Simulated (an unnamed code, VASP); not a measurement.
## One calculation of AlNi3, two programs

INCAR

```
SYSTEM = AlNi3
  ALGO = Normal
  EDIFF = 1E-7
  ENCUT = 520
  GGA = PE
  ISIF = 2
  ISMEAR = 0
  ISPIN = 2
  LASPH = .TRUE.
  LCHARG = .FALSE.
  LMAXMIX = 4
  LORBIT = 11
  LREAL = .FALSE.
  LWAVE = .FALSE.
  MAGMOM = 0 0.3 0.3 0.3
  NBANDS = 28
  NELM = 150
  PREC = Accurate
  SIGMA = 0.1
```

KPOINTS

```
k-points
0
G
  12 12 12
  0 0 0
```

File POSCAR:

```
AlNi3
1.0
    3.4178912218      0.0000000000      0.0000000000
    0.0000000000      3.4178912218      0.0000000000
    0.0000000000      0.0000000000      3.4178912218
Al Ni
1 3
Direct
    0.0000000000      0.0000000000      0.0000000000
    0.0000000000      0.5000000000      0.5000000000
    0.5000000000      0.0000000000      0.5000000000
    0.5000000000      0.5000000000      0.0000000000
```

Input for the unnamed code:

```yaml
crystal:
  lattice:
    - [3.4178912335, 0.0, 0.0]
    - [0.0, 3.4178912335, 0.0]
    - [0.0, 0.0, 3.4178912335]
  atoms:
    - { symbol: Al, position: [0.0, 0.0, 0.0] }
    - { symbol: Ni, position: [0.0, 0.5, 0.5], spin: 0.3 }
    - { symbol: Ni, position: [0.5, 0.0, 0.5], spin: 0.3 }
    - { symbol: Ni, position: [0.5, 0.5, 0.0], spin: 0.3 }
basis:
  ecutwfc: 420
kpoints:
  mp_grid: { grid: [12, 12, 12] }
hamiltonian:
  xc: pbe
scf:
  occupations: { method: gaussian, width: 0.1 }
output:
  forces: true
  stress: true
  eigenvalues: true
  populations: true
magnetization:
  spin_polarized: true
```

Alike in both runs: task single point; functional PBE; k mesh 12 × 12 × 12; occupations gaussian, width 0.1 eV; collinear spin.

|  | VASP | unnamed code |
| --- | --- | --- |
| version | VASP 6.6.1 | unnamed code |
| potentials or method | VASP PAW PBE potentials, release 64 (Al, Ni) | scalar-relativistic, plane waves, PAW |
| plane-wave cutoff (eV) | 520 | 420 |
| valence electrons in the cell | 33 | 57 |

The unnamed code gave:

* gap on the k mesh at the Fermi level (eV): none
* net moment per atom (μB): 0.16
* size of the moment on the site where the two differ most (μB): 0.24

**Question.** Estimate VASP's values.

**Answer.** gap on the k mesh at the Fermi level (eV): none; net moment per atom (μB): 0.00; size of the moment on the site where the two differ most (μB): 0.00.

The net moments are unlike, so the other rows may belong to different states. Site moments also hang on the region over which each program counts them. A gap of «none» marks a metal or a gap that the smearing closes. VASP's potentials hold 33 valence electrons a cell and the unnamed code's 57, so a difference there can come from the potentials and not from the codes.

Run times:

|  | unnamed code | VASP |
| --- | --- | --- |
| wall time | 18 s | not given |
| run on | 1 thread | 1 core |
| processor | Intel Xeon Platinum 8375C (Ice Lake) | Intel Xeon 8259CL |
| launch command | `dft run input.yaml --threads 1 --pin off --max-ram 2560MiB --backend cpu --events-out ev --progress --plain --runs-dir out` | `mpirun -np 1 vasp_std > vasp.out` |

Each time is that of a single run on a shared host, so it is rough. A time includes anything else that the run computed. The unnamed code was a development build. These times show the scale of the cost.
